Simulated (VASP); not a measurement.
The system is WC.

```
W C
1.0
     2.90000    0.00000    0.00000
    -1.45000    2.51147    0.00000
     0.00000    0.00000    2.83000
W C
1 1
Direct
  0.00000 0.00000 0.00000
  0.33333 0.66667 0.50000
```

| Property | Result |
| --- | --- |
| Program | VASP 6.6.1 |
| Task | relaxation of cell and atoms |
| Functional | PBE |
| Potentials or basis | VASP PAW PBE potentials, release 64 (W_sv, C) |
| Cutoff | 600 eV |
| k mesh | 9 × 9 × 8 |
| Occupations | gaussian, width 0.1 eV |
| Spin | no spin polarisation |

At the start: pressure 9.6 GPa; volume 10.31 Å³/atom.

Task: How do energy, volume and symmetry change on relaxing?

Result: Over 5 steps the energy falls by 7.2 meV/atom and the volume is 10.55 Å³/atom (+2.3 %); space group P-6m2 (No. 187, to 0.1 Å) before and after.

The path:
```
step  energy change (eV)  largest force (eV/Å)  pressure (GPa)  volume (Å³)
   1              0.0000                0.0000            9.58        20.61
   2              0.0855                0.0000          -21.61        22.51
   3             -0.0144                0.0000           -0.22        21.12
   4             -0.0144                0.0000           -0.01        21.11
   5             -0.0144                0.0000            0.17        21.10
```

Final structure:
```
W C
1.0
     2.92253    0.00000    0.00000
    -1.46126    2.53098    0.00000
     0.00000    0.00000    2.85193
W C
1 1
Direct
  0.00000 0.00000 0.00000
  0.33333 0.66667 0.50000
```

Timing: the PBE cell relaxation behind this (2 atoms in its input) took 68 s of wall time on one MPI rank of Intel Xeon 8481C. Command: `mpirun -np 1 vasp_std > vasp.out`. The host was shared, so the time is rough.
